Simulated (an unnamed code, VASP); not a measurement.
# Mg8O7 in VASP and in the unnamed code

The input INCAR:

```
ALGO = Normal
EDIFF = 1E-6
ENCUT = 520
GGA = PE
ISIF = 2
ISMEAR = 0
LASPH = True
LCHARG = True
LELF = True
LREAL = Auto
LVHAR = True
LWAVE = False
NBANDS = 42
NELM = 80
PREC = Accurate
SIGMA = 0.02
```

KPOINTS

```
k-points
0
Gamma
  5 5 5
```

POSCAR

```
Mg8O7
1.0
   -4.2751720000      4.2750810000      0.0011770000
    0.0009000000      4.2748030000     -4.2746670000
   -4.2757640000     -0.0017700000     -4.2755370000
Mg O
8 7
Direct
    0.0010498723      0.9997291667      0.4980410630
    0.0011322785      0.5013607268      0.4979618811
    0.0010332720      0.9997299423      0.9996872242
    0.0001812218      0.5005965048      0.9988642089
    0.5002447731      0.0006138905      0.4987053424
    0.4993771824      0.5014833981      0.4978969905
    0.4993960356      0.9996541658      0.9995784967
    0.4992750085      0.5014828482      0.9997075034
    0.2501163574      0.7505865784      0.7488595832
    0.2501244409      0.2506191521      0.7488009577
    0.2500900445      0.7506617774      0.2487962225
    0.2501152524      0.2505840120      0.2488134078
    0.7500657981      0.7506024250      0.7487882204
    0.7500730798      0.7506146330      0.2488017826
    0.7499825186      0.2507037489      0.2488178522
```

Input for the unnamed code:

```yaml
crystal:
  lattice:
    - [-4.275172, 4.275081, 0.001177]
    - [0.0009, 4.274803, -4.274667]
    - [-4.275764, -0.00177, -4.275537]
  atoms:
    - { symbol: Mg, position: [0.0010498723, 0.9997291667, 0.498041063] }
    - { symbol: Mg, position: [0.0011322785, 0.5013607268, 0.4979618811] }
    - { symbol: Mg, position: [0.001033272, 0.9997299423, 0.9996872242] }
    - { symbol: Mg, position: [0.0001812218, 0.5005965048, 0.9988642089] }
    - { symbol: Mg, position: [0.5002447731, 0.0006138905, 0.4987053424] }
    - { symbol: Mg, position: [0.4993771824, 0.5014833981, 0.4978969905] }
    - { symbol: Mg, position: [0.4993960356, 0.9996541658, 0.9995784967] }
    - { symbol: Mg, position: [0.4992750085, 0.5014828482, 0.9997075034] }
    - { symbol: O, position: [0.2501163574, 0.7505865784, 0.7488595832] }
    - { symbol: O, position: [0.2501244409, 0.2506191521, 0.7488009577] }
    - { symbol: O, position: [0.2500900445, 0.7506617774, 0.2487962225] }
    - { symbol: O, position: [0.2501152524, 0.250584012, 0.2488134078] }
    - { symbol: O, position: [0.7500657981, 0.750602425, 0.7487882204] }
    - { symbol: O, position: [0.7500730798, 0.750614633, 0.2488017826] }
    - { symbol: O, position: [0.7499825186, 0.2507037489, 0.2488178522] }
basis:
  ecutwfc: 420
kpoints:
  mp_grid: { grid: [5, 5, 5] }
hamiltonian:
  xc: pbe
scf:
  occupations: { method: gaussian, width: 0.02 }
  n_extra_bands: 8
output:
  forces: true
  stress: true
  eigenvalues: true
  populations: true
  dos:
    method: { smearing: { sigma: 0.1, scheme: gaussian } }
    projected: true
    de: 0.02
  write_density: true
  write_potential: true
  elf: true
  volumetric_format: npy
```

Alike in both runs: task single point; functional PBE; k mesh 5 × 5 × 5; occupations gaussian, width 0.02 eV; no spin polarisation.

```csv
,VASP,unnamed code
version,VASP 6.6.1,unnamed code
potentials or method,"VASP PAW PBE potentials, release 64 (Mg, O)","scalar-relativistic, plane waves, PAW"
plane-wave cutoff (eV),520,420
valence electrons in the cell,58,122
```

VASP gave:

```
gap on the k mesh at the Fermi level (eV)                     : 2.43
least direct gap on the mesh (eV)                             : 2.69
pressure (GPa)                                                : -0.7
traceless stress, the component that is largest in VASP (GPa) : -0.07
rms of the force components (eV/Å)                            : 0.009
```

Which values does the unnamed code return?

gap on the k mesh at the Fermi level (eV): 2.43; least direct gap on the mesh (eV): 2.70; pressure (GPa): -0.1; traceless stress, the component that is largest in VASP (GPa): -0.06; rms of the force components (eV/Å): 0.005.

Atom by atom the forces differ by 0.004 eV/Å (rms over components). VASP's potentials hold 58 valence electrons a cell and the unnamed code's 122, so a difference there can come from the potentials and not from the codes.

Time and hardware:

|  | VASP | unnamed code |
| --- | --- | --- |
| wall time | not given | 19 s |
| run on | 1 core | 4 threads |
| processor | Intel Xeon 8259CL | Intel Xeon Platinum 8488C (Sapphire Rapids) |
| launch command | `mpirun -np 1 vasp_std > vasp.out` | `dft run input.yaml --threads 4 --pin off --max-ram 9216MiB --backend cpu --events-out ev --progress --plain --runs-dir out` |

Each time is that of a single run on a host shared with other jobs, which can slow it. A time includes anything else that the run computed. The unnamed code was a development build.
